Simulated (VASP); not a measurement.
# Co (Fd-3m) in VASP: further runs, part 2 of 3

VASP 6.6.1. The steps go on from the part before.

**3. Single point, PBE (volume scaled by 1.04)**

File INCAR:

```
SYSTEM = Co
  PREC = Accurate
  ENCUT = 520
  EDIFF = 1E-7
  ISMEAR = -1
  SIGMA = 0.1
  LREAL = .False.
  LASPH = .True.
  NELM = 60
  ALGO = Normal
  ISIF = 2
  LWAVE = .False.
  LCHARG = .False.
  GGA = PE
  NBANDS = 16
```

File KPOINTS:

```
Automatic mesh
0
Gamma
  12 12 12
  0 0 0
```

File POSCAR:

```
Co
1.0
    0.0000000000      2.4950353837      2.4950353837
    2.4950353837      0.0000000000      2.4950353837
    2.4950353837      2.4950353837      0.0000000000
Co
2
Direct
    0.1250000000      0.1250000000      0.1250000000
    0.8750000000      0.8750000000      0.8750000000
```

Potentials or basis: VASP PAW PBE potentials, release 64 (Co).

Run with:

```sh
$ cat potpaw_PBE.64/Co/POTCAR > POTCAR
$ mpirun -np 1 vasp_std > vasp.out
```

OUTCAR:

```text
SYSTEM = Co
   PREC = Accurate
   ENCUT = 520
   EDIFF = 1E-7
   ISMEAR = -1
   LREAL = .False.
   LASPH = .True.
   NELM = 60
   ISIF = 2
   GGA = PE

 ion  position               nearest neighbor table
   1  0.125  0.125  0.125-   2 2.16   2 2.16   2 2.16   2 2.16
   2  0.875  0.875  0.875-   1 2.16   1 2.16   1 2.16   1 2.16

  LATTYP: Found a face centered cubic cell.
 ALAT       =     4.9900707674

  Lattice vectors:

 A1 = (   0.0000000000,   2.4950353837,   2.4950353837)
 A2 = (   2.4950353837,   0.0000000000,   2.4950353837)
 A3 = (   2.4950353837,   2.4950353837,   0.0000000000)

Analysis of symmetry for initial positions (statically):
=====================================================================
 Subroutine PRICEL returns:
 Original cell was already a primitive cell.

 Routine SETGRP: Setting up the symmetry group for a
 face centered cubic supercell.

 Subroutine GETGRP returns: Found 48 space group operations
 (whereof 12 operations were pure point group operations)
 out of a pool of 48 trial point group operations.

The static configuration has the point symmetry D_3d.
 The point group associated with its full space group is O_h .

Analysis of symmetry for dynamics (positions and initial velocities):
=====================================================================
 Subroutine PRICEL returns:
 Original cell was already a primitive cell.

 Routine SETGRP: Setting up the symmetry group for a
 face centered cubic supercell.

 Subroutine GETGRP returns: Found 48 space group operations
 (whereof 12 operations were pure point group operations)
 out of a pool of 48 trial point group operations.

The dynamic configuration has the point symmetry D_3d.
 The point group associated with its full space group is O_h .

 Subroutine INISYM returns: Found 48 space group operations
[... 107 lines left out ...]
   PSTRESS=    0.0 pullay stress
   NELECT =      18.0000    total number of electrons
   NUPDOWN=      -1.0000    fix difference up-down
   EMIN   =  10.00;   EMAX   =-10.00  energy-range for DOS
   EFERMI =   0.00;   METHOD = LEGACY
   ISMEAR =    -1;   SIGMA  =   0.10  broadening in eV -4-tet -1-fermi 0-gaus
   EFERMI_NEDOS =   21; number of points for ismear=-14 and -15
   IALGO  =     38    algorithm
   IMIX   =      4    mixing-type and parameters
     AMIX     =   0.40;   BMIX     =  1.00
     AMIX_MAG =   1.60;   BMIX_MAG =  1.00
  volume/ion in A,a.u.               =      15.53       104.82
  Fermi-wavevector in a.u.,A,eV,Ry     =   1.364831  2.579157 25.344448  1.862764
  Thomas-Fermi vector in A             =   2.491113
   LORBIT       =      0    0 simple, 1 ext, 2 COOP (PROOUT), +10 PAW based schemes
   GGA     = PE    functional components
   LHFCALC =     F    Hartree Fock is set to
   AEXX    =    0.0000 exact exchange contribution
   IVDW    =     0    specifies the selected vdW correction
   LEPSILON=     F    determine dielectric tensor
   LRPA    =     F    only Hartree local field effects (RPA)
 non-spin polarized calculation
  energy-cutoff  :      520.00
  volume of cell :       31.06
 maximum number of plane-waves:       869
 NGX is ok and might be reduce to    28
   NGX = 13   NGY = 13   NGZ = 13

 number of electron      18.0000010 magnetization

 Free energy of the ion-electron system (eV)
  ---------------------------------------------------
  ext. energy  EPLUGINS =         0.00000000
  ---------------------------------------------------
  free energy    TOTEN  =       -11.43989164 eV

  energy without entropy =      -11.28728918  energy(sigma->0) =      -11.36359041

 E-fermi :   5.8336     XC(G=0): -11.1247

 val. band max:        5.8274512156   @ k =   0.3333   0.1667   0.0833
 cond. band min:       5.8525644949   @ k =  -0.1667   0.1667   0.0000
 fundamental gap:      0.0251132793
 Fermi energy:         5.8336205457

 k-point     1 :       0.0000    0.0000    0.0000
  band No.  band energies     occupation
      1      -0.8048      2.00000
      2       3.0114      2.00000
      3       3.0114      2.00000
      4       3.1398      2.00000
      5       3.1398      2.00000
      6       3.1398      2.00000
[... 433 lines left out ...]
      3       2.9303      2.00000
      4       3.0760      2.00000
      5       3.5096      2.00000
      6       3.6217      2.00000
[... 8 lines left out ...]
     15      17.0944      0.00000
     16      20.9878      0.00000

 [... further k-points ...]
[... 5 lines left out ...]
  --------------------------------------------------------------------------------------
  -------------------------------------------------------------------------------------
  Total       -1.0395270     -1.0395270     -1.0395270      0.0000000      0.0000000      0.0000000
  in kB      -53.6149898    -53.6149898    -53.6149898      0.0000000      0.0000000      0.0000000
  external PRESSURE =     -53.6149898 kB  Pullay stress =       0.0000000 kB

 VOLUME and BASIS-vectors are now :
 -----------------------------------------------------------------------------
  energy-cutoff  :      520.00
  volume of cell :       31.06
      direct lattice vectors                 reciprocal lattice vectors
     0.000000000  2.495035384  2.495035384    -0.200397960  0.200397960  0.200397960
     2.495035384  0.000000000  2.495035384     0.200397960 -0.200397960  0.200397960
     2.495035384  2.495035384  0.000000000     0.200397960  0.200397960 -0.200397960

 POSITION                                       TOTAL-FORCE (eV/Angst)
 -----------------------------------------------------------------------------------
      0.62376      0.62376      0.62376        -0.000000     -0.000000     -0.000000
      4.36631      4.36631      4.36631         0.000000      0.000000      0.000000
 -----------------------------------------------------------------------------------
    total drift:                                0.000000      0.000000     -0.000000

  FREE ENERGIE OF THE ION-ELECTRON SYSTEM (eV)
  ---------------------------------------------------
  free  energy   TOTEN  =       -11.4398916413 eV

  energy  without entropy=      -11.2872891768  energy(sigma->0) =      -11.36359041
```

OSZICAR:

```text
N       E                     dE             d eps       ncg     rms          rms(c)
DAV:   1     0.833155284410E+02    0.83316E+02   -0.82202E+03  2304   0.137E+03
DAV:   2    -0.107117611027E+02   -0.94027E+02   -0.85171E+02  2320   0.232E+02
DAV:   3    -0.130969382448E+02   -0.23852E+01   -0.23285E+01  2736   0.523E+01
DAV:   4    -0.131316312568E+02   -0.34693E-01   -0.34686E-01  3304   0.505E+00
DAV:   5    -0.131319082762E+02   -0.27702E-03   -0.27701E-03  2752   0.448E-01    0.113E+01
DAV:   6    -0.123877956022E+02    0.74411E+00   -0.14944E+01  2648   0.688E+01    0.775E+00
DAV:   7    -0.114584767639E+02    0.92932E+00   -0.36782E+00  2712   0.316E+01    0.146E+00
DAV:   8    -0.114434163929E+02    0.15060E-01   -0.28104E-02  2888   0.184E+00    0.624E-01
DAV:   9    -0.114399879486E+02    0.34284E-02   -0.50711E-03  3336   0.104E+00    0.121E-01
DAV:  10    -0.114398946590E+02    0.93290E-04   -0.31848E-04  2776   0.269E-01    0.328E-02
DAV:  11    -0.114398915624E+02    0.30966E-05   -0.95316E-06  2912   0.411E-02    0.254E-03
DAV:  12    -0.114398913830E+02    0.17943E-06   -0.26188E-07  2688   0.515E-03    0.271E-03
DAV:  13    -0.114398916236E+02   -0.24062E-06   -0.21335E-08  1408   0.152E-03    0.210E-04
DAV:  14    -0.114398916413E+02   -0.17662E-07   -0.40687E-09  1296   0.911E-04
   1 F= -.11439892E+02 E0= -.11363590E+02  d E =-.152602E+00
```

Run time: 34 s. Hardware: 1 thread of Intel Xeon 6975P-C, shared host; peak memory 0.17 GiB.

What came out:

```
Free energy            : -11.4399 eV
Pressure               : -5.4 GPa
Band gap on the k mesh : zero (band 9 reaches 6.28 eV, above the bottom of band 10 at 5.59 eV)
```

Levels at points of the mesh, in eV from the Fermi level:
```tsv
k point	band 6	band 7	band 8	band 9	band 10	band 11	band 12	band 13
(0.00, 0.00, 0.00)	-2.69	-0.97	-0.97	-0.97	0.27	0.27	12.88	12.88
(0.50, 0.00, 0.00)	-2.69	-1.38	-0.55	-0.55	0.08	0.08	1.40	9.43
(0.50, 0.50, 0.00)	-1.93	-1.23	-1.23	0.24	0.24	1.80	1.80	4.82
```

Caveat: the run has no spin polarisation. Spin polarisation is off, so any magnetic state and its effect on volume and gap are missing.

**4. Single point, PBE (volume scaled by 1.08)**

File INCAR:

```
ALGO     = Normal         # electronic algorithm
EDIFF    = 1E-6           # SCF threshold, eV
ENCUT    = 520            # plane-wave cutoff, eV
GGA      = PE             # functional
ISIF     = 2              # what is computed and relaxed
ISMEAR   = -1             # smearing method
LASPH    = T              # aspherical terms in the spheres
LCHARG   = F              # write CHGCAR
LREAL    = F              # projectors in reciprocal space
LWAVE    = F              # write WAVECAR
NBANDS   = 16             # bands
NELM     = 60             # most SCF steps
PREC     = Accurate       # precision mode
SIGMA    = 0.1            # smearing width, eV
```

File KPOINTS:

```
k-points
0
Gamma
  12 12 12
```

File POSCAR:

```
Co
1.0
    0.0000000000      2.5266214632      2.5266214632
    2.5266214632      0.0000000000      2.5266214632
    2.5266214632      2.5266214632      0.0000000000
Co
2
Direct
    0.1250000000      0.1250000000      0.1250000000
    0.8750000000      0.8750000000      0.8750000000
```

Potentials or basis: VASP PAW PBE potentials, release 64 (Co).

Run with:

```sh
$ cat potpaw_PBE.64/Co/POTCAR > POTCAR
$ mpirun -np 1 vasp_std > vasp.out
```

OUTCAR:

```text
EDIFF = 1E-6
   ENCUT = 520
   GGA = PE
   ISIF = 2
   ISMEAR = -1
   LASPH = T
   LREAL = F
   NELM = 60
   PREC = Accurate

 ion  position               nearest neighbor table
   1  0.125  0.125  0.125-   2 2.19   2 2.19   2 2.19   2 2.19
   2  0.875  0.875  0.875-   1 2.19   1 2.19   1 2.19   1 2.19

  LATTYP: Found a face centered cubic cell.
 ALAT       =     5.0532429264

  Lattice vectors:

 A1 = (   0.0000000000,   2.5266214632,   2.5266214632)
 A2 = (   2.5266214632,   0.0000000000,   2.5266214632)
 A3 = (   2.5266214632,   2.5266214632,   0.0000000000)

Analysis of symmetry for initial positions (statically):
=====================================================================
 Subroutine PRICEL returns:
 Original cell was already a primitive cell.

 Routine SETGRP: Setting up the symmetry group for a
 face centered cubic supercell.

 Subroutine GETGRP returns: Found 48 space group operations
 (whereof 12 operations were pure point group operations)
 out of a pool of 48 trial point group operations.

The static configuration has the point symmetry D_3d.
 The point group associated with its full space group is O_h .

Analysis of symmetry for dynamics (positions and initial velocities):
=====================================================================
 Subroutine PRICEL returns:
 Original cell was already a primitive cell.

 Routine SETGRP: Setting up the symmetry group for a
 face centered cubic supercell.

 Subroutine GETGRP returns: Found 48 space group operations
 (whereof 12 operations were pure point group operations)
 out of a pool of 48 trial point group operations.

The dynamic configuration has the point symmetry D_3d.
 The point group associated with its full space group is O_h .

 Subroutine INISYM returns: Found 48 space group operations
 (whereof 12 operations are pure point group operations),
[... 105 lines left out ...]
   TEBEG  =    0.0;   TEEND  =   0.0 temperature during run
   PSTRESS=    0.0 pullay stress
   NELECT =      18.0000    total number of electrons
   NUPDOWN=      -1.0000    fix difference up-down
   EMIN   =  10.00;   EMAX   =-10.00  energy-range for DOS
   EFERMI =   0.00;   METHOD = LEGACY
   ISMEAR =    -1;   SIGMA  =   0.10  broadening in eV -4-tet -1-fermi 0-gaus
   EFERMI_NEDOS =   21; number of points for ismear=-14 and -15
   IALGO  =     38    algorithm
   IMIX   =      4    mixing-type and parameters
     AMIX     =   0.40;   BMIX     =  1.00
     AMIX_MAG =   1.60;   BMIX_MAG =  1.00
  volume/ion in A,a.u.               =      16.13       108.85
  Fermi-wavevector in a.u.,A,eV,Ry     =   1.347769  2.546914 24.714731  1.816481
  Thomas-Fermi vector in A             =   2.475493
   LORBIT       =      0    0 simple, 1 ext, 2 COOP (PROOUT), +10 PAW based schemes
   GGA     = PE    functional components
   LHFCALC =     F    Hartree Fock is set to
   AEXX    =    0.0000 exact exchange contribution
   IVDW    =     0    specifies the selected vdW correction
   LEPSILON=     F    determine dielectric tensor
   LRPA    =     F    only Hartree local field effects (RPA)
 non-spin polarized calculation
  energy-cutoff  :      520.00
  volume of cell :       32.26
 maximum number of plane-waves:       893
   NGX = 13   NGY = 13   NGZ = 13

 number of electron      18.0000007 magnetization

 Free energy of the ion-electron system (eV)
  ---------------------------------------------------
  ext. energy  EPLUGINS =         0.00000000
  ---------------------------------------------------
  free energy    TOTEN  =       -11.38642799 eV

  energy without entropy =      -11.22513805  energy(sigma->0) =      -11.30578302

 E-fermi :   5.4269     XC(G=0): -10.9312

 val. band max:        5.4198820599   @ k =   0.3333   0.1667   0.0833
 cond. band min:       5.4437461640   @ k =  -0.1667   0.1667   0.0000
 fundamental gap:      0.0238641040
 Fermi energy:         5.4269359870

 k-point     1 :       0.0000    0.0000    0.0000
  band No.  band energies     occupation
      1      -1.0150      2.00000
      2       2.7533      2.00000
      3       2.7533      2.00000
      4       2.8589      2.00000
      5       2.8589      2.00000
      6       2.8589      2.00000
[... 433 lines left out ...]
      3       2.6707      2.00000
      4       2.8074      2.00000
      5       3.2040      2.00000
      6       3.3273      2.00000
[... 8 lines left out ...]
     15      16.4768      0.00000
     16      20.2507      0.00000

 [... further k-points ...]
[... 5 lines left out ...]
  --------------------------------------------------------------------------------------
  -------------------------------------------------------------------------------------
  Total       -1.7781164     -1.7781164     -1.7781164      0.0000000      0.0000000      0.0000000
  in kB      -88.3121056    -88.3121056    -88.3121056      0.0000000      0.0000000      0.0000000
  external PRESSURE =     -88.3121056 kB  Pullay stress =       0.0000000 kB

 VOLUME and BASIS-vectors are now :
 -----------------------------------------------------------------------------
  energy-cutoff  :      520.00
  volume of cell :       32.26
      direct lattice vectors                 reciprocal lattice vectors
     0.000000000  2.526621463  2.526621463    -0.197892722  0.197892722  0.197892722
     2.526621463  0.000000000  2.526621463     0.197892722 -0.197892722  0.197892722
     2.526621463  2.526621463  0.000000000     0.197892722  0.197892722 -0.197892722

 POSITION                                       TOTAL-FORCE (eV/Angst)
 -----------------------------------------------------------------------------------
      0.63166      0.63166      0.63166         0.000000     -0.000000     -0.000000
      4.42159      4.42159      4.42159        -0.000000      0.000000      0.000000
 -----------------------------------------------------------------------------------
    total drift:                                0.000000      0.000000     -0.000000

  FREE ENERGIE OF THE ION-ELECTRON SYSTEM (eV)
  ---------------------------------------------------
  free  energy   TOTEN  =       -11.3864279850 eV

  energy  without entropy=      -11.2251380481  energy(sigma->0) =      -11.30578302
```

OSZICAR:

```text
N       E                     dE             d eps       ncg     rms          rms(c)
DAV:   1     0.813916272524E+02    0.81392E+02   -0.82522E+03  2304   0.136E+03
DAV:   2    -0.107631333686E+02   -0.92155E+02   -0.83479E+02  2304   0.229E+02
DAV:   3    -0.130773030376E+02   -0.23142E+01   -0.22653E+01  2792   0.515E+01
DAV:   4    -0.131108374993E+02   -0.33534E-01   -0.33528E-01  3224   0.488E+00
DAV:   5    -0.131110683057E+02   -0.23081E-03   -0.23080E-03  2832   0.422E-01    0.112E+01
DAV:   6    -0.124593054202E+02    0.65176E+00   -0.15959E+01  2672   0.706E+01    0.840E+00
DAV:   7    -0.114030972597E+02    0.10562E+01   -0.41941E+00  2696   0.330E+01    0.138E+00
DAV:   8    -0.113900488773E+02    0.13048E-01   -0.30238E-02  2656   0.181E+00    0.634E-01
DAV:   9    -0.113865513942E+02    0.34975E-02   -0.63074E-03  3360   0.116E+00    0.128E-01
DAV:  10    -0.113864303717E+02    0.12102E-03   -0.42478E-04  2744   0.317E-01    0.353E-02
DAV:  11    -0.113864280812E+02    0.22906E-05   -0.13883E-05  3008   0.519E-02    0.313E-03
DAV:  12    -0.113864279850E+02    0.96117E-07   -0.29295E-07  1464   0.673E-03
   1 F= -.11386428E+02 E0= -.11305783E+02  d E =-.161290E+00
```

Run time: 30 s. Hardware: 1 thread of Intel Xeon 6975P-C, shared host; peak memory 0.17 GiB.

What came out:

| Property | Result |
| --- | --- |
| Free energy | -11.3864 eV |
| Pressure | -8.8 GPa |
| Band gap on the k mesh | zero (band 9 reaches 5.85 eV, above the bottom of band 10 at 5.20 eV) |

Caveat: the run has no spin polarisation. Spin polarisation is off, so any magnetic state and its effect on volume and gap are missing.

(Part 2 of 3 ends here.)
